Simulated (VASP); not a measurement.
# AlH3 (P4_132) in VASP: a series of runs

AlH3 is run at these levels: PBE; tasks: single point.

Everything below comes from runs of VASP 6.6.1. Logs are shortened: lines on timing, memory, paths and dates and some standing lists are left out, and cuts for length are marked.

**1. The cell of the first run**

Symmetry: P4_132, No. 213, cubic system. Conventional cell: a = 5.530 Å, b = 5.530 Å, c = 5.530 Å, α = 90.00°, β = 90.00°, γ = 90.00°. Al (site symmetry 32) has 6 H at 1.73 Å within 2.3 Å. Within 2.4 Å of H (site symmetry 2) lie 2 Al at 1.73 Å and 6 H at 2.32 to 2.33 Å.

The cell was generated, and may not be a known phase.

**2. Single point, PBE**

File INCAR:

```
SYSTEM = AlH3
  ALGO = Normal
  EDIFF = 1E-6
  ENCUT = 500
  GGA = PE
  GGA_COMPAT = .FALSE.
  ISIF = 2
  ISMEAR = 0
  LASPH = .TRUE.
  LCHARG = .FALSE.
  LREAL = .FALSE.
  LWAVE = .FALSE.
  NBANDS = 26
  NELM = 120
  PREC = Accurate
  SIGMA = 0.1
```

File KPOINTS:

```
k-points
0
G
  4 4 4
  0 0 0
```

File POSCAR:

```
AlH3
1.0
    5.5304131000      0.0000000000      0.0000000000
    0.0000000000      5.5304131000      0.0000000000
    0.0000000000      0.0000000000      5.5304131000
Al H
4 12
Direct
    0.8750000000      0.1250000000      0.6250000000
    0.3750000000      0.3750000000      0.3750000000
    0.1250000000      0.6250000000      0.8750000000
    0.6250000000      0.8750000000      0.1250000000
    0.6250000000      0.2960540000      0.5460540000
    0.1250000000      0.2039460000      0.4539460000
    0.0460540000      0.8750000000      0.7039460000
    0.9539460000      0.3750000000      0.7960540000
    0.7960540000      0.9539460000      0.3750000000
    0.7039460000      0.0460540000      0.8750000000
    0.2039460000      0.4539460000      0.1250000000
    0.2960540000      0.5460540000      0.6250000000
    0.4539460000      0.1250000000      0.2039460000
    0.5460540000      0.6250000000      0.2960540000
    0.8750000000      0.7039460000      0.0460540000
    0.3750000000      0.7960540000      0.9539460000
```

Potentials or basis: VASP PAW PBE potentials, release 64 (Al, H).

Started as:

```console
$ cat potpaw_PBE.64/Al/POTCAR potpaw_PBE.64/H/POTCAR > POTCAR
$ mpirun -np 1 vasp_std > vasp.out
```

OUTCAR:

```text
SYSTEM = AlH3
   EDIFF = 1E-6
   ENCUT = 500
   GGA = PE
   ISIF = 2
   ISMEAR = 0
   LASPH = .TRUE.
   LREAL = .FALSE.
   NELM = 120
   PREC = Accurate

 ion  position               nearest neighbor table
   1  0.875  0.125  0.625-   5 1.73   6 1.73   7 1.73   8 1.73   9 1.73  10 1.73
   2  0.375  0.375  0.375-   5 1.73   6 1.73  11 1.73  12 1.73  13 1.73  14 1.73
   3  0.125  0.625  0.875-   7 1.73   8 1.73  11 1.73  12 1.73  15 1.73  16 1.73
   4  0.625  0.875  0.125-   9 1.73  10 1.73  13 1.73  14 1.73  15 1.73  16 1.73
   5  0.625  0.296  0.546-   1 1.73   2 1.73
   6  0.125  0.204  0.454-   1 1.73   2 1.73
   7  0.046  0.875  0.704-   1 1.73   3 1.73
   8  0.954  0.375  0.796-   1 1.73   3 1.73
   9  0.796  0.954  0.375-   1 1.73   4 1.73
  10  0.704  0.046  0.875-   1 1.73   4 1.73
  11  0.204  0.454  0.125-   2 1.73   3 1.73
  12  0.296  0.546  0.625-   2 1.73   3 1.73
  13  0.454  0.125  0.204-   2 1.73   4 1.73
  14  0.546  0.625  0.296-   2 1.73   4 1.73
  15  0.875  0.704  0.046-   3 1.73   4 1.73
  16  0.375  0.796  0.954-   3 1.73   4 1.73

  LATTYP: Found a simple cubic cell.
 ALAT       =     5.5304131000

  Lattice vectors:

 A1 = (   5.5304131000,   0.0000000000,   0.0000000000)
 A2 = (   0.0000000000,   5.5304131000,   0.0000000000)
 A3 = (   0.0000000000,   0.0000000000,   5.5304131000)

Analysis of symmetry for initial positions (statically):
=====================================================================
 Subroutine PRICEL returns:
 Original cell was already a primitive cell.

 Routine SETGRP: Setting up the symmetry group for a
 simple cubic supercell.

 Subroutine GETGRP returns: Found 24 space group operations
 (whereof  3 operations were pure point group operations)
 out of a pool of 48 trial point group operations.

The static configuration has the point symmetry C_3 .
 The point group associated with its full space group is O   .

Analysis of symmetry for dynamics (positions and initial velocities):
=====================================================================
 Subroutine PRICEL returns:
 Original cell was already a primitive cell.

 Routine SETGRP: Setting up the symmetry group for a
 simple cubic supercell.

 Subroutine GETGRP returns: Found 24 space group operations
 (whereof  3 operations were pure point group operations)
 out of a pool of 48 trial point group operations.

The dynamic configuration has the point symmetry C_3 .
 The point group associated with its full space group is O   .

 Subroutine INISYM returns: Found 24 space group operations
 (whereof  3 operations are pure point group operations),
 and found     1 'primitive' translations

----------------------------------------------------------------------------------------

                                     Primitive cell

  volume of cell :     169.1503

  direct lattice vectors                    reciprocal lattice vectors
     5.530413100  0.000000000  0.000000000     0.180818319  0.000000000  0.000000000
     0.000000000  5.530413100  0.000000000     0.000000000  0.180818319  0.000000000
     0.000000000  0.000000000  5.530413100     0.000000000  0.000000000  0.180818319

  length of vectors
     5.530413100  5.530413100  5.530413100     0.180818319  0.180818319  0.180818319

  position of ions in fractional coordinates (direct lattice)
     0.875000000  0.125000000  0.625000000
     0.375000000  0.375000000  0.375000000
     0.125000000  0.625000000  0.875000000
     0.625000000  0.875000000  0.125000000
     0.625000000  0.296054000  0.546054000
     0.125000000  0.203946000  0.453946000
[... 8 lines left out ...]
     0.875000000  0.703946000  0.046054000
     0.375000000  0.796054000  0.953946000

  ion indices of the primitive-cell ions
   primitive index   ion index
                 1           1
                 2           2
                 3           3
                 4           4
                 5           5
                 6           6
[... 8 lines left out ...]
                15          15
                16          16

----------------------------------------------------------------------------------------

 KPOINTS: k-points

Automatic generation of k-mesh.
 Grid dimensions read from file:
 generate k-points for:    4    4    4

 Generating k-lattice:

  Cartesian coordinates                     Fractional coordinates (reciprocal lattice)
     0.045204580  0.000000000  0.000000000     0.250000000  0.000000000  0.000000000
     0.000000000  0.045204580  0.000000000     0.000000000  0.250000000  0.000000000
     0.000000000  0.000000000  0.045204580     0.000000000  0.000000000  0.250000000

  Length of vectors
     0.045204580  0.045204580  0.045204580

  Shift w.r.t. Gamma in fractional coordinates (k-lattice)
     0.000000000  0.000000000  0.000000000

 Subroutine IBZKPT returns following result:
 ===========================================

 Found     10 irreducible k-points:

 Following reciprocal coordinates:
            Coordinates               Weight
  0.000000  0.000000  0.000000      1.000000
  0.250000  0.000000  0.000000      6.000000
  0.500000  0.000000  0.000000      3.000000
  0.250000  0.250000  0.000000     12.000000
  0.500000  0.250000  0.000000     12.000000
  0.500000  0.500000  0.000000      3.000000
  0.250000  0.250000  0.250000      8.000000
  0.500000  0.250000  0.250000     12.000000
  0.500000  0.500000  0.250000      6.000000
  0.500000  0.500000  0.500000      1.000000
   k-points           NKPTS =     10   k-points in BZ     NKDIM =     10   number of bands    NBANDS=     26
   number of dos      NEDOS =    301   number of ions     NIONS =     16
   total plane-waves  NPLWV =  64000
   dimension x,y,z NGX =    40 NGY =   40 NGZ =   40
   dimension x,y,z NGXF=    80 NGYF=   80 NGZF=   80
   ions per type =               4  12
   NGX,Y,Z   is equivalent  to a cutoff of  12.02, 12.02, 12.02 a.u.
   NGXF,Y,Z  is equivalent  to a cutoff of  24.05, 24.05, 24.05 a.u.
 SYSTEM =  AlH3
   PREC   = accura    normal or accurate (medium, high low for compatibility)
   ISTART =      0    job   : 0-new  1-cont  2-samecut
   ICHARG =      2    charge: 1-file 2-atom 10-const
   ISPIN  =      1    spin polarized calculation?
   LNONCOLLINEAR =      F non collinear calculations
   LSORBIT =      F    spin-orbit coupling
   LASPH  =      T    aspherical Exc in radial PAW
   ENCUT  =  500.0 eV  36.75 Ry    6.06 a.u.  10.08 10.08 10.08*2*pi/ulx,y,z
   NELM   =    120;   NELMIN=  2; NELMDL= -5     # of ELM steps
   EDIFF  = 0.1E-05   stopping-criterion for ELM
   LREAL  =      F    real-space projection
   EDIFFG = 0.1E-04   stopping-criterion for IOM
   NSW    =      0    number of steps for IOM
   IBRION =     -1    ionic relax: 0-MD 1-quasi-New 2-CG
   NFREE  =      0    steps in history (QN), initial steepest desc. (CG)
   ISIF   =      2    stress and relaxation
   ISYM   =      2    0-nonsym 1-usesym 2-fastsym
   POTIM  = 0.5000    time-step for ionic-motion
   TEBEG  =    0.0;   TEEND  =   0.0 temperature during run
   PSTRESS=    0.0 pullay stress
   NELECT =      24.0000    total number of electrons
   NUPDOWN=      -1.0000    fix difference up-down
   EMIN   =  10.00;   EMAX   =-10.00  energy-range for DOS
   EFERMI =   0.00;   METHOD = LEGACY
   ISMEAR =     0;   SIGMA  =   0.10  broadening in eV -4-tet -1-fermi 0-gaus
   EFERMI_NEDOS =   21; number of points for ismear=-14 and -15
   IALGO  =     38    algorithm
   IMIX   =      4    mixing-type and parameters
     AMIX     =   0.40;   BMIX     =  1.00
     AMIX_MAG =   1.60;   BMIX_MAG =  1.00
  volume/ion in A,a.u.               =      10.57        71.34
  Fermi-wavevector in a.u.,A,eV,Ry     =   0.853862  1.613565  9.919739  0.729080
  Thomas-Fermi vector in A             =   1.970370
   LORBIT       =      0    0 simple, 1 ext, 2 COOP (PROOUT), +10 PAW based schemes
   GGA     = PE    functional components
   LHFCALC =     F    Hartree Fock is set to
   AEXX    =    0.0000 exact exchange contribution
   IVDW    =     0    specifies the selected vdW correction
   LEPSILON=     F    determine dielectric tensor
   LRPA    =     F    only Hartree local field effects (RPA)
 non-spin polarized calculation
 Gauss-broadening in eV      SIGMA  =   0.10
  energy-cutoff  :      500.00
  volume of cell :      169.15
 maximum number of plane-waves:      4337
   NGX = 21   NGY = 21   NGZ = 21

 number of electron      24.0000001 magnetization

 Free energy of the ion-electron system (eV)
  ---------------------------------------------------
  ext. energy  EPLUGINS =         0.00000000
  ---------------------------------------------------
  free energy    TOTEN  =       -54.71271788 eV

  energy without entropy =      -54.71271788  energy(sigma->0) =      -54.71271788

 E-fermi :   0.2034     XC(G=0):  -7.6118

 val. band max:       -0.2319254952   @ k =   0.5000   0.5000   0.5000
 cond. band min:       3.2478784768   @ k =   0.2500   0.2500   0.2500
 fundamental gap:      3.4798039720
 Fermi energy:         0.2034451662

 k-point     1 :       0.0000    0.0000    0.0000
  band No.  band energies     occupation
      1      -8.3701      2.00000
      2      -5.2277      2.00000
      3      -5.2277      2.00000
      4      -5.2277      2.00000
      5      -3.3660      2.00000
      6      -3.3660      2.00000
[... 16 lines left out ...]
     23       7.5874      0.00000
     24       8.2996      0.00000

 k-point     2 :       0.2500    0.0000    0.0000
  band No.  band energies     occupation
      1      -8.1309      2.00000
      2      -6.3853      2.00000
      3      -4.9847      2.00000
      4      -4.3084      2.00000
      5      -3.7007      2.00000
      6      -3.4524      2.00000
[... 16 lines left out ...]
     23       8.5270      0.00000
     24       8.8873      0.00000

 k-point     3 :       0.5000    0.0000    0.0000
  band No.  band energies     occupation
      1      -7.4377      2.00000
      2      -7.4377      2.00000
      3      -4.3026      2.00000
      4      -4.3026      2.00000
      5      -3.6349      2.00000
      6      -3.6349      2.00000
[... 16 lines left out ...]
     23       9.6783      0.00000
     24       9.6783      0.00000

 k-point     4 :       0.2500    0.2500    0.0000
  band No.  band energies     occupation
      1      -7.9005      2.00000
      2      -6.4988      2.00000
      3      -5.4926      2.00000
      4      -4.3414      2.00000
      5      -3.6701      2.00000
      6      -3.5876      2.00000
[... 16 lines left out ...]
     23       8.3675      0.00000
     24       9.1058      0.00000

 k-point     5 :       0.5000    0.2500    0.0000
  band No.  band energies     occupation
      1      -7.2529      2.00000
      2      -7.2529      2.00000
      3      -5.1295      2.00000
      4      -5.1295      2.00000
      5      -3.4843      2.00000
      6      -3.4843      2.00000
[... 16 lines left out ...]
     23       8.7684      0.00000
     24       8.7684      0.00000

 k-point     6 :       0.5000    0.5000    0.0000
  band No.  band energies     occupation
      1      -6.9687      2.00000
      2      -6.9687      2.00000
      3      -5.7594      2.00000
      4      -5.7594      2.00000
      5      -3.3316      2.00000
      6      -3.3316      2.00000
[... 16 lines left out ...]
     23       8.7853      0.00000
     24       8.7853      0.00000

 k-point     7 :       0.2500    0.2500    0.2500
  band No.  band energies     occupation
      1      -7.6777      2.00000
      2      -6.4878      2.00000
      3      -5.6994      2.00000
      4      -4.8122      2.00000
      5      -3.7960      2.00000
      6      -3.4779      2.00000
[... 16 lines left out ...]
     23       8.7811      0.00000
     24       8.9591      0.00000

 k-point     8 :       0.5000    0.2500    0.2500
  band No.  band energies     occupation
      1      -7.0668      2.00000
      2      -7.0668      2.00000
      3      -5.4027      2.00000
      4      -5.4027      2.00000
      5      -3.7722      2.00000
      6      -3.7722      2.00000
[... 16 lines left out ...]
     23       8.6345      0.00000
     24       8.6345      0.00000

 k-point     9 :       0.5000    0.5000    0.2500
  band No.  band energies     occupation
      1      -6.7698      2.00000
      2      -6.7698      2.00000
      3      -5.8425      2.00000
      4      -5.8425      2.00000
      5      -3.7118      2.00000
      6      -3.7118      2.00000
[... 16 lines left out ...]
     23       7.9613      0.00000
     24       7.9613      0.00000

 k-point    10 :       0.5000    0.5000    0.5000
  band No.  band energies     occupation
      1      -6.2671      2.00000
      2      -6.2671      2.00000
      3      -6.2671      2.00000
      4      -6.2671      2.00000
      5      -3.6961      2.00000
      6      -3.6961      2.00000
[... 16 lines left out ...]
     23       7.9006      0.00000
     24       7.9006      0.00000
 [bands above 24 left out]

------------------------ aborting loop because EDIFF is reached ----------------------------------------

  FORCE on cell =-STRESS in cart. coord.  units (eV):
  Direction    XX          YY          ZZ          XY          YZ          ZX
  --------------------------------------------------------------------------------------
  -------------------------------------------------------------------------------------
  Total       -0.2463182     -0.2463182     -0.2463182     -0.0000000     -0.0000000     -0.0000000
  in kB       -2.3331056     -2.3331056     -2.3331056     -0.0000000     -0.0000000     -0.0000000
  external PRESSURE =      -2.3331056 kB  Pullay stress =       0.0000000 kB

 VOLUME and BASIS-vectors are now :
 -----------------------------------------------------------------------------
  energy-cutoff  :      500.00
  volume of cell :      169.15
      direct lattice vectors                 reciprocal lattice vectors
     5.530413100  0.000000000  0.000000000     0.180818319  0.000000000  0.000000000
     0.000000000  5.530413100  0.000000000     0.000000000  0.180818319  0.000000000
     0.000000000  0.000000000  5.530413100     0.000000000  0.000000000  0.180818319

 POSITION                                       TOTAL-FORCE (eV/Angst)
 -----------------------------------------------------------------------------------
      4.83911      0.69130      3.45651         0.000000      0.000000      0.000000
      2.07390      2.07390      2.07390         0.000000      0.000000      0.000000
      0.69130      3.45651      4.83911         0.000000      0.000000      0.000000
      3.45651      4.83911      0.69130         0.000000      0.000000      0.000000
      3.45651      1.63730      3.01990         0.000000     -0.009354     -0.009354
      0.69130      1.12791      2.51051         0.000000      0.009354      0.009354
[... 8 lines left out ...]
      4.83911      3.89311      0.25470         0.000000      0.009354     -0.009354
      2.07390      4.40251      5.27572         0.000000     -0.009354      0.009354
 -----------------------------------------------------------------------------------
    total drift:                               -0.000000      0.000000     -0.000000

  FREE ENERGIE OF THE ION-ELECTRON SYSTEM (eV)
  ---------------------------------------------------
  free  energy   TOTEN  =       -54.7127178751 eV

  energy  without entropy=      -54.7127178751  energy(sigma->0) =      -54.71271788
```

Run time: 54 s. Hardware: 1 thread of Intel Xeon (Emerald Rapids), shared host; peak memory 0.24 GiB.

Results:

```
Free energy            : -54.7127 eV
Pressure               : -0.2 GPa
Largest force          : 0.013 eV/Å
Band gap on the k mesh : 3.48 eV (least direct gap 3.51 eV)
```

Forces in eV/Å, atoms in the order of the input:
```
Al   0.000  0.000  0.000
Al   0.000  0.000  0.000
Al   0.000  0.000  0.000
Al   0.000  0.000  0.000
H    0.000 -0.009 -0.009
H    0.000  0.009  0.009
H   -0.009  0.000  0.009
H    0.009  0.000 -0.009
H   -0.009  0.009  0.000
H    0.009 -0.009  0.000
H    0.009  0.009  0.000
H   -0.009 -0.009  0.000
H    0.009  0.000  0.009
H   -0.009  0.000 -0.009
H    0.000  0.009 -0.009
H    0.000 -0.009  0.009
```

A k mesh can miss the band edges.

[end of part 1 of 2]
